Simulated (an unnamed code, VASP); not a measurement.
MoS2: VASP beside the unnamed code

INCAR

```
SYSTEM = MoS2
ALGO = Normal ; EDIFF = 1E-6
EDIFFG = -0.008 ; ENCUT = 520
GGA = PE ; IBRION = 2
ISIF = 2 ; ISMEAR = 0
KPAR = 4 ; LASPH = .True.
LCHARG = .False. ; LREAL = .False.
LWAVE = .False. ; NELM = 80
NSW = 60 ; PREC = Accurate
SIGMA = 0.02
```

Contents of KPOINTS:

```
k-points
0
Gamma
  12 12 2
  0 0 0
```

Contents of POSCAR:

```
MoS2
1.0
    3.1850687718      0.0000000000      0.0000000000
   -1.5925343859      2.7583504691      0.0000000000
    1.1846402519      0.0000000000     14.8080031482
Mo S
2 4
Direct
    0.6670720345      0.3341440689      0.2500000000
    0.3329279655      0.6658559311      0.7500000000
    0.6956334366      0.3325388257      0.6444798983
    0.3043665634      0.6674611743      0.3555201017
    0.6369053891      0.3325388257      0.8555201017
    0.3630946109      0.6674611743      0.1444798983
```

Input for the unnamed code:

```yaml
crystal:
  lattice:
    - [3.1850687718, 0.0, 0.0]
    - [-1.5925343859, 2.7583504691, 0.0]
    - [1.1846402519, 0.0, 14.8080031482]
  atoms:
    - { symbol: Mo, position: [0.6670720345, 0.3341440689, 0.25] }
    - { symbol: Mo, position: [0.3329279655, 0.6658559311, 0.75] }
    - { symbol: S, position: [0.6956334366, 0.3325388257, 0.6444798983] }
    - { symbol: S, position: [0.3043665634, 0.6674611743, 0.3555201017] }
    - { symbol: S, position: [0.6369053891, 0.3325388257, 0.8555201017] }
    - { symbol: S, position: [0.3630946109, 0.6674611743, 0.1444798983] }
basis:
  ecutwfc: 420
kpoints:
  mp_grid: { grid: [12, 12, 2] }
hamiltonian:
  xc: pbe
scf:
  occupations: { method: gaussian, width: 0.02 }
output:
  forces: true
  stress: true
  eigenvalues: true
  write_density: true
  write_potential: true
  elf: true
  volumetric_format: npy
relax:
  adjacent_minimum: "off"
  f_tol: 0.008
  max_steps: 40
```

Change from the starting cell: shear of c along a, cell held, atoms relaxed: +8.0 %.

Alike in both runs: task relaxation of the atoms; functional PBE; k mesh 12 × 12 × 2; occupations gaussian, width 0.02 eV; no spin polarisation.

```csv
,VASP,unnamed code
version,VASP 6.6.1,unnamed code
potentials or method,"VASP PAW PBE potentials, release 64 (Mo_sv, S)","scalar-relativistic, plane waves, PAW"
plane-wave cutoff (eV),520,420
valence electrons in the cell,52,52
```

VASP gave:

```
gap on the k mesh at the Fermi level, each at its own relaxed structure (eV) : 1.45
```

**Question.** What did the unnamed code give for the same quantities?

**Answer.** gap on the k mesh at the Fermi level, each at its own relaxed structure (eV): 1.44.

The unnamed code's warnings: stress scf threshold loose.

Cost of the runs:

- unnamed code: 43 s of wall time on 1 thread of an Intel Xeon 6975P-C (Granite Rapids), started by `dft run input.yaml --threads 1 --pin off --max-ram 2560MiB --backend cpu --events-out ev --progress --plain --runs-dir out`.

Each run was timed once on a host shared with other jobs, which can slow it. The unnamed code's time covers its whole relaxation, of 5 steps. The unnamed code was a development build.
